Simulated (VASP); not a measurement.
# HgTe (R3m) in VASP: notebook

Runs on HgTe. Level: PBE. Tasks: single point.

Program: VASP 6.6.1. These are calculated values, not measurements. Logs are shortened: lines on timing, memory, paths and dates and some standing lists are left out, and cuts for length are marked.

### 1 The cell of the first run

It takes space group R3m (No. 160, trigonal). Conventional cell: a = 4.290 Å, b = 4.290 Å, c = 12.610 Å, α = 90.00°, β = 90.00°, γ = 120.00°. Within 3.5 Å of Hg (site symmetry 3m) lie 4 Te at 2.69 to 3.15 Å. Te (site symmetry 3m) has 4 Hg at 2.69 to 3.15 Å within 3.5 Å.

### 2 Single point, PBE

INCAR reads:

```
ALGO = Normal
EDIFF = 1E-6
ENCUT = 520
GGA = PE
ISIF = 2
ISMEAR = 0
LASPH = True
LCHARG = False
LREAL = False
LWAVE = False
NBANDS = 16
NELM = 60
PREC = Accurate
SIGMA = 0.15
```

KPOINTS reads:

```
k-points
0
Gamma
  14 14 14
```

POSCAR reads:

```
HgTe
1.0
    0.4044572852      3.4378869243      3.4378869243
    3.4378869243      0.4044572852      3.4378869243
    3.4378869243      3.4378869243      0.4044572852
Hg Te
1 1
Direct
    0.0000000000      0.0000000000      0.0000000000
    0.7500000000      0.7500000000      0.7500000000
```

Potentials or basis: VASP PAW PBE potentials, release 64 (Hg, Te).

Launch:

```sh
$ cat potpaw_PBE.64/Hg/POTCAR potpaw_PBE.64/Te/POTCAR > POTCAR
$ mpirun -np 1 vasp_std > vasp.out
```

OUTCAR:

```text
EDIFF = 1E-6
   ENCUT = 520
   GGA = PE
   ISIF = 2
   ISMEAR = 0
   LASPH = True
   LREAL = False
   NELM = 60
   PREC = Accurate

 ion  position               nearest neighbor table
   1  0.000  0.000  0.000-   2 2.69   2 2.69   2 2.69   2 3.15
   2  0.750  0.750  0.750-   1 2.69   1 2.69   1 2.69   1 3.15

  LATTYP: Found a trigonal (rhomboedric) cell.
 ALAT       =     4.8787005139
 COS(alpha) =     0.6134020619

  Lattice vectors:

 A1 = (   0.4044572852,   3.4378869243,   3.4378869243)
 A2 = (   3.4378869243,   0.4044572852,   3.4378869243)
 A3 = (   3.4378869243,   3.4378869243,   0.4044572852)

Analysis of symmetry for initial positions (statically):
=====================================================================
 Subroutine PRICEL returns:
 Original cell was already a primitive cell.

 Routine SETGRP: Setting up the symmetry group for a
 trigonal (rhombohedral) supercell.

 Subroutine GETGRP returns: Found  6 space group operations
 (whereof  6 operations were pure point group operations)
 out of a pool of 12 trial point group operations.

The static configuration has the point symmetry C_3v.

Analysis of symmetry for dynamics (positions and initial velocities):
=====================================================================
 Subroutine PRICEL returns:
 Original cell was already a primitive cell.

 Routine SETGRP: Setting up the symmetry group for a
 trigonal (rhombohedral) supercell.

 Subroutine GETGRP returns: Found  6 space group operations
 (whereof  6 operations were pure point group operations)
 out of a pool of 12 trial point group operations.

The dynamic configuration has the point symmetry C_3v.

 Subroutine INISYM returns: Found  6 space group operations
 (whereof  6 operations are pure point group operations),
 and found     1 'primitive' translations

----------------------------------------------------------------------------------------

                                     Primitive cell

  volume of cell :      66.9905

  direct lattice vectors                    reciprocal lattice vectors
     0.404457285  3.437886924  3.437886924    -0.173987150  0.155672713  0.155672713
     3.437886924  0.404457285  3.437886924     0.155672713 -0.173987150  0.155672713
     3.437886924  3.437886924  0.404457285     0.155672713  0.155672713 -0.173987150

  length of vectors
     4.878700514  4.878700514  4.878700514     0.280605623  0.280605623  0.280605623

  position of ions in fractional coordinates (direct lattice)
     0.000000000  0.000000000  0.000000000
     0.750000000  0.750000000  0.750000000

  ion indices of the primitive-cell ions
   primitive index   ion index
                 1           1
                 2           2

----------------------------------------------------------------------------------------

 KPOINTS: k-points

Automatic generation of k-mesh.
 Grid dimensions read from file:
 generate k-points for:   14   14   14

 Generating k-lattice:

  Cartesian coordinates                     Fractional coordinates (reciprocal lattice)
    -0.012427654  0.011119480  0.011119480     0.071428571  0.000000000  0.000000000
     0.011119480 -0.012427654  0.011119480     0.000000000  0.071428571  0.000000000
     0.011119480  0.011119480 -0.012427654     0.000000000  0.000000000  0.071428571

  Length of vectors
     0.020043259  0.020043259  0.020043259

  Shift w.r.t. Gamma in fractional coordinates (k-lattice)
     0.000000000  0.000000000  0.000000000

 Subroutine IBZKPT returns following result:
 ===========================================

 Found    288 irreducible k-points:

 Following reciprocal coordinates:
            Coordinates               Weight
  0.000000  0.000000  0.000000      1.000000
  0.071429  0.000000  0.000000      6.000000
  0.142857  0.000000  0.000000      6.000000
  0.214286  0.000000  0.000000      6.000000
  0.285714 -0.000000 -0.000000      6.000000
  0.357143  0.000000  0.000000      6.000000
[... 16 lines left out ...]
  0.214286  0.142857  0.000000     12.000000
  0.285714  0.142857  0.000000     12.000000
 [... further k-points ...]
   k-points           NKPTS =    288   k-points in BZ     NKDIM =    288   number of bands    NBANDS=     16
   number of dos      NEDOS =    301   number of ions     NIONS =      2
   total plane-waves  NPLWV =  46656
   dimension x,y,z NGX =    36 NGY =   36 NGZ =   36
   dimension x,y,z NGXF=    72 NGYF=   72 NGZF=   72
   ions per type =               1   1
   NGX,Y,Z   is equivalent  to a cutoff of  12.27, 12.27, 12.27 a.u.
   NGXF,Y,Z  is equivalent  to a cutoff of  24.53, 24.53, 24.53 a.u.
 SYSTEM =  unknown system
   PREC   = accura    normal or accurate (medium, high low for compatibility)
   ISTART =      0    job   : 0-new  1-cont  2-samecut
   ICHARG =      2    charge: 1-file 2-atom 10-const
   ISPIN  =      1    spin polarized calculation?
   LNONCOLLINEAR =      F non collinear calculations
   LSORBIT =      F    spin-orbit coupling
   LASPH  =      T    aspherical Exc in radial PAW
   ENCUT  =  520.0 eV  38.22 Ry    6.18 a.u.   9.07  9.07  9.07*2*pi/ulx,y,z
   NELM   =     60;   NELMIN=  2; NELMDL= -5     # of ELM steps
   EDIFF  = 0.1E-05   stopping-criterion for ELM
   LREAL  =      F    real-space projection
   EDIFFG = 0.1E-04   stopping-criterion for IOM
   NSW    =      0    number of steps for IOM
   IBRION =     -1    ionic relax: 0-MD 1-quasi-New 2-CG
   NFREE  =      0    steps in history (QN), initial steepest desc. (CG)
   ISIF   =      2    stress and relaxation
   ISYM   =      2    0-nonsym 1-usesym 2-fastsym
   POTIM  = 0.5000    time-step for ionic-motion
   TEBEG  =    0.0;   TEEND  =   0.0 temperature during run
   PSTRESS=    0.0 pullay stress
   NELECT =      18.0000    total number of electrons
   NUPDOWN=      -1.0000    fix difference up-down
   EMIN   =  10.00;   EMAX   =-10.00  energy-range for DOS
   EFERMI =   0.00;   METHOD = LEGACY
   ISMEAR =     0;   SIGMA  =   0.15  broadening in eV -4-tet -1-fermi 0-gaus
   EFERMI_NEDOS =   21; number of points for ismear=-14 and -15
   IALGO  =     38    algorithm
   IMIX   =      4    mixing-type and parameters
     AMIX     =   0.40;   BMIX     =  1.00
     AMIX_MAG =   1.60;   BMIX_MAG =  1.00
  volume/ion in A,a.u.               =      33.50       226.04
[... 37 lines left out ...]
      3      -4.3721      2.00000
      4      -4.1585      2.00000
      5      -3.7480      2.00000
      6      -3.7480      2.00000
[... 8 lines left out ...]
     15      12.6117      0.00000
     16      12.9371      0.00000

 k-point     2 :       0.0714    0.0000    0.0000
  band No.  band energies     occupation
      1      -8.9460      2.00000
      2      -4.3670      2.00000
      3      -4.3616      2.00000
      4      -4.1480      2.00000
      5      -3.7511      2.00000
      6      -3.7488      2.00000
[... 8 lines left out ...]
     15      12.0845      0.00000
     16      12.5903      0.00000

 k-point     3 :       0.1429    0.0000    0.0000
  band No.  band energies     occupation
      1      -8.8580      2.00000
      2      -4.3465      2.00000
      3      -4.3327      2.00000
      4      -4.1187      2.00000
      5      -3.7584      2.00000
      6      -3.7499      2.00000
[... 8 lines left out ...]
     15      11.7893      0.00000
     16      12.2355      0.00000

 k-point     4 :       0.2143    0.0000    0.0000
  band No.  band energies     occupation
      1      -8.7267      2.00000
      2      -4.2976      2.00000
      3      -4.2928      2.00000
      4      -4.0743      2.00000
      5      -3.7638      2.00000
      6      -3.7481      2.00000
[... 8 lines left out ...]
     15      11.5412      0.00000
     16      12.1831      0.00000

 k-point     5 :       0.2857   -0.0000   -0.0000
  band No.  band energies     occupation
      1      -8.5748      2.00000
      2      -4.2521      2.00000
      3      -4.2144      2.00000
      4      -4.0082      2.00000
      5      -3.7590      2.00000
      6      -3.7400      2.00000
[... 8 lines left out ...]
     15      11.4233      0.00000
     16      12.5148      0.00000

 k-point     6 :       0.3571    0.0000    0.0000
  band No.  band energies     occupation
      1      -8.4323      2.00000
      2      -4.2198      2.00000
      3      -4.1379      2.00000
      4      -3.8750      2.00000
      5      -3.7314      2.00000
      6      -3.7257      2.00000
[... 8 lines left out ...]
     15      11.8447      0.00000
     16      13.1736      0.00000

 k-point     7 :       0.4286    0.0000    0.0000
  band No.  band energies     occupation
      1      -8.3307      2.00000
      2      -4.2006      2.00000
      3      -4.1067      2.00000
      4      -3.7646      2.00000
      5      -3.7112      2.00000
      6      -3.5664      2.00000
[... 8 lines left out ...]
     15      12.0073      0.00000
     16      13.9758      0.00000

 k-point     8 :       0.5000    0.0000    0.0000
  band No.  band energies     occupation
      1      -8.2939      2.00000
      2      -4.1944      2.00000
      3      -4.0998      2.00000
      4      -3.7492      2.00000
      5      -3.7051      2.00000
      6      -3.3860      2.00000
[... 8 lines left out ...]
     15      11.5604      0.00000
     16      14.2952      0.00000

 k-point     9 :       0.0714    0.0714    0.0000
  band No.  band energies     occupation
      1      -8.9409      2.00000
      2      -4.3678      2.00000
      3      -4.3591      2.00000
      4      -4.1441      2.00000
      5      -3.7536      2.00000
      6      -3.7460      2.00000
[... 8 lines left out ...]
     15      11.8654      0.00000
     16      12.9156      0.00000
[... 172 lines left out ...]
 k-point    19 :      -0.2143    0.0714   -0.0000
  band No.  band energies     occupation
      1      -8.6444      2.00000
      2      -4.2720      2.00000
      3      -4.2539      2.00000
      4      -4.0509      2.00000
      5      -3.7725      2.00000
      6      -3.7366      2.00000
[... 8 lines left out ...]
     15      11.7200      0.00000
     16      12.6060      0.00000

 k-point    20 :      -0.1429    0.0714   -0.0000
  band No.  band energies     occupation
      1      -8.7849      2.00000
      2      -4.3263      2.00000
      3      -4.3067      2.00000
      4      -4.0976      2.00000
      5      -3.7690      2.00000
      6      -3.7446      2.00000
[... 8 lines left out ...]
     15      11.8007      0.00000
     16      12.3262      0.00000

 k-point    21 :      -0.0714    0.0714    0.0000
  band No.  band energies     occupation
      1      -8.8912      2.00000
      2      -4.3573      2.00000
      3      -4.3416      2.00000
      4      -4.1313      2.00000
      5      -3.7594      2.00000
      6      -3.7472      2.00000
[... 8 lines left out ...]
     15      11.7792      0.00000
     16      12.2699      0.00000

 k-point    22 :       0.1429    0.1429    0.0000
  band No.  band energies     occupation
      1      -8.8384      2.00000
      2      -4.3525      2.00000
      3      -4.3220      2.00000
      4      -4.1015      2.00000
      5      -3.7670      2.00000
      6      -3.7402      2.00000
[... 8 lines left out ...]
     15      11.7844      0.00000
     16      12.9209      0.00000

 k-point    23 :       0.2143    0.1429    0.0000
  band No.  band energies     occupation
      1      -8.7488      2.00000
      2      -4.3284      2.00000
      3      -4.2912      2.00000
      4      -4.0670      2.00000
      5      -3.7719      2.00000
      6      -3.7369      2.00000
[... 8 lines left out ...]
     15      12.2351      0.00000
     16      12.8246      0.00000

 k-point    24 :       0.2857    0.1429    0.0000
  band No.  band energies     occupation
      1      -8.6227      2.00000
      2      -4.2815      2.00000
      3      -4.2402      2.00000
      4      -4.0246      2.00000
      5      -3.7676      2.00000
      6      -3.7312      2.00000
[... 8 lines left out ...]
     15      12.4430      0.00000
     16      12.9496      0.00000

 [... further k-points ...]

------------------------ aborting loop because EDIFF is reached ----------------------------------------

  FORCE on cell =-STRESS in cart. coord.  units (eV):
  Direction    XX          YY          ZZ          XY          YZ          ZX
  --------------------------------------------------------------------------------------
  -------------------------------------------------------------------------------------
  Total        2.8423678      2.8423678      2.8423678     -1.7502883     -1.7502883     -1.7502883
  in kB       67.9794807     67.9794807     67.9794807    -41.8607635    -41.8607635    -41.8607635
  external PRESSURE =      67.9794807 kB  Pullay stress =       0.0000000 kB

 VOLUME and BASIS-vectors are now :
 -----------------------------------------------------------------------------
  energy-cutoff  :      520.00
  volume of cell :       66.99
      direct lattice vectors                 reciprocal lattice vectors
     0.404457285  3.437886924  3.437886924    -0.173987150  0.155672713  0.155672713
     3.437886924  0.404457285  3.437886924     0.155672713 -0.173987150  0.155672713
     3.437886924  3.437886924  0.404457285     0.155672713  0.155672713 -0.173987150

 POSITION                                       TOTAL-FORCE (eV/Angst)
 -----------------------------------------------------------------------------------
      0.00000      0.00000      0.00000        -0.492221     -0.492221     -0.492221
      5.46017      5.46017      5.46017         0.492221      0.492221      0.492221
 -----------------------------------------------------------------------------------
    total drift:                                0.000016      0.000016      0.000016

  FREE ENERGIE OF THE ION-ELECTRON SYSTEM (eV)
  ---------------------------------------------------
  free  energy   TOTEN  =        -3.2258895282 eV

  energy  without entropy=       -3.2252136056  energy(sigma->0) =       -3.22555157
```

Run time: 7.9 min. Hardware: 1 thread of Intel Xeon 8259CL, shared host; peak memory 0.45 GiB.

What came out:

* Free energy: -3.2259 eV
* Pressure: 6.8 GPa
* Largest force: 0.853 eV/Å
* Band gap on the k mesh: zero (filled and empty bands touch)

Forces in eV/Å, atoms in the order of the input:
```
Hg  -0.492 -0.492 -0.492
Te   0.492  0.492  0.492
```

Stress tensor (GPa, compression positive):
```
 6.80 -4.19 -4.19
-4.19  6.80 -4.19
-4.19 -4.19  6.80
```

Levels at points of the mesh, in eV from the Fermi level:
| k point | band 6 | band 7 | band 8 | band 9 | band 10 | band 11 | band 12 | band 13 |
| --- | --- | --- | --- | --- | --- | --- | --- | --- |
| (0.00, 0.00, 0.00) | -7.28 | -1.88 | -0.27 | -0.06 | -0.06 | 3.10 | 4.62 | 4.62 |
| (0.50, 0.00, 0.00) | -6.92 | -5.92 | -1.69 | -1.37 | 0.10 | 4.14 | 5.21 | 6.48 |
| (0.50, 0.50, 0.00) | -6.81 | -5.85 | -2.97 | -2.10 | 1.21 | 2.54 | 6.73 | 8.29 |
| (0.50, 0.50, 0.50) | -7.15 | -5.61 | -0.61 | -0.61 | 1.37 | 5.24 | 5.24 | 5.77 |

Caveat: the cell stands under pressure; semilocal functionals underestimate gaps, so a narrow gap can read as zero; spin-orbit coupling is left out, which moves the levels of the heavy elements.

### 3 Single point, PBE

INCAR reads:

```
ALGO = Normal
EDIFF = 1E-6
ENCUT = 520
GGA = PE
ISIF = 2
ISMEAR = 0
LASPH = T
LCHARG = F
LREAL = F
LWAVE = F
NBANDS = 16
NELM = 80
PREC = Accurate
SIGMA = 0.15
```

KPOINTS is that of step 2.

POSCAR reads:

```
HgTe
1.0
    1.2604283078      3.9613461103      3.9613461103
    3.9613461103      1.2604283078      3.9613461103
    3.9613461103      3.9613461103      1.2604283078
Hg Te
1 1
Direct
    0.0000000000      0.0000000000      0.0000000000
    0.7500000000      0.7500000000      0.7500000000
```

Potentials or basis: VASP PAW PBE potentials, release 64 (Hg, Te).

Launch:

```sh
$ cat potpaw_PBE.64/Hg/POTCAR potpaw_PBE.64/Te/POTCAR > POTCAR
$ mpirun -np 1 vasp_std > vasp.out
```

It took 17 min on 1 thread of Intel Xeon 8259CL, shared host; peak memory 0.55 GiB.

It converged, with:

```yaml
Free_energy: -1.5731 eV
Pressure: 16.9 GPa
Largest_force: 2.783 eV/Å
Band_gap_on_the_k_mesh: zero (bands 9 and 10 overlap by 1.05 eV)
```

Forces on the atoms (eV/Å):
```
Hg  -1.606 -1.606 -1.606
Te   1.606  1.606  1.606
```

Stress tensor (GPa, compression positive):
```
16.90 -5.64 -5.64
-5.64 16.90 -5.64
-5.64 -5.64 16.90
```

Levels at points of the mesh, in eV from the Fermi level:
| k point | band 7 | band 8 | band 9 | band 10 | band 11 | band 12 |
| --- | --- | --- | --- | --- | --- | --- |
| (0.00, 0.00, 0.00) | -4.20 | -0.96 | 0.69 | 0.69 | 4.17 | 6.23 |
| (0.50, 0.00, 0.00) | -6.12 | -2.53 | -1.05 | -0.36 | 4.00 | 4.87 |
| (0.50, 0.50, 0.00) | -6.08 | -3.04 | -1.21 | 0.15 | 3.37 | 4.64 |
| (0.50, 0.50, 0.50) | -5.51 | 0.58 | 0.58 | 2.08 | 3.88 | 6.40 |

Caveat: the cell stands under pressure; spin-orbit coupling is left out, which moves the levels of the heavy elements; forces of over 1 eV/Å act on the atoms, so gaps and moduli don't describe the material at rest.

### 4 Single point, PBE

INCAR reads:

```
PREC = Accurate ; ENCUT = 520
EDIFF = 1E-6 ; ISMEAR = 0
SIGMA = 0.15 ; LREAL = F
LASPH = T ; NELM = 60
ALGO = Normal ; ISIF = 2
LWAVE = F ; LCHARG = T
GGA = PE ; LELF = T
LVHAR = T ; NBANDS = 16
```

KPOINTS reads:

```
Automatic mesh
0
Gamma
  14 14 14
```

POSCAR reads:

```
HgTe
1.0
    0.1675657099      3.3094227696      3.3094227696
    3.3094227696      0.1675657099      3.3094227696
    3.3094227696      3.3094227696      0.1675657099
Hg Te
1 1
Direct
    0.0000000000      0.0000000000      0.0000000000
    0.7500000000      0.7500000000      0.7500000000
```

Launch:

```sh
$ cat potpaw_PBE.64/Hg/POTCAR potpaw_PBE.64/Te/POTCAR > POTCAR
$ mpirun -np 1 vasp_std > vasp.out
```

It took 7.6 min on 1 thread of Intel Xeon 8259CL, shared host; peak memory 0.45 GiB.

Results (log left out):

* Free energy: -3.5048 eV
* Pressure: 4.7 GPa
* Largest force: 0.468 eV/Å
* Band gap on the k mesh: zero (filled and empty bands touch)

Forces on the atoms (eV/Å):
```
Hg  -0.270 -0.270 -0.270
Te   0.270  0.270  0.270
```

Stress tensor (GPa, compression positive):
```
 4.66 -2.03 -2.03
-2.03  4.66 -2.03
-2.03 -2.03  4.66
```

Levels at points of the mesh, in eV from the Fermi level:
```csv
k point,band 7,band 8,band 9,band 10,band 11,band 12
"(0.00, 0.00, 0.00)",-1.11,-0.24,-0.11,-0.11,3.54,4.31
"(0.50, 0.00, 0.00)",-5.77,-1.35,-1.25,0.38,4.52,5.02
"(0.50, 0.50, 0.00)",-5.69,-2.70,-2.29,1.60,2.37,7.66
"(0.50, 0.50, 0.50)",-5.65,-0.91,-0.91,0.90,5.05,5.05
```

Caveat: the cell stands under pressure; semilocal functionals underestimate gaps, so a narrow gap can read as zero; spin-orbit coupling is left out, which moves the levels of the heavy elements.

### 5 The runs side by side

| cell | gap on the mesh (eV) | pressure (GPa) | largest force (eV/Å) |
| --- | --- | --- | --- |
| a = 4.879 Å, angles 52.2°, 2 atoms | none | 6.8 | 0.85 |
| a = 5.742 Å, angles 38.9°, 2 atoms | none | 16.9 | 2.78 |
| a = 4.683 Å, angles 56.6°, 2 atoms | none | 4.7 | 0.47 |

Alike in all rows: task single point; level PBE; potentials or basis VASP PAW PBE potentials, release 64 (Hg, Te); no spin polarisation; k mesh 14 × 14 × 14; cutoff (eV) 520; smearing gaussian 0.15 eV.

Caveats: the cell stands under pressure; spin-orbit coupling is left out, which moves the levels of the heavy elements; semilocal functionals underestimate gaps, so a narrow gap can read as zero (at least some runs); forces of over 1 eV/Å act on the atoms, so gaps and moduli don't describe the material at rest (at least some runs).

Total energies depend on the potentials used, so only differences within one code and one set of settings carry meaning.
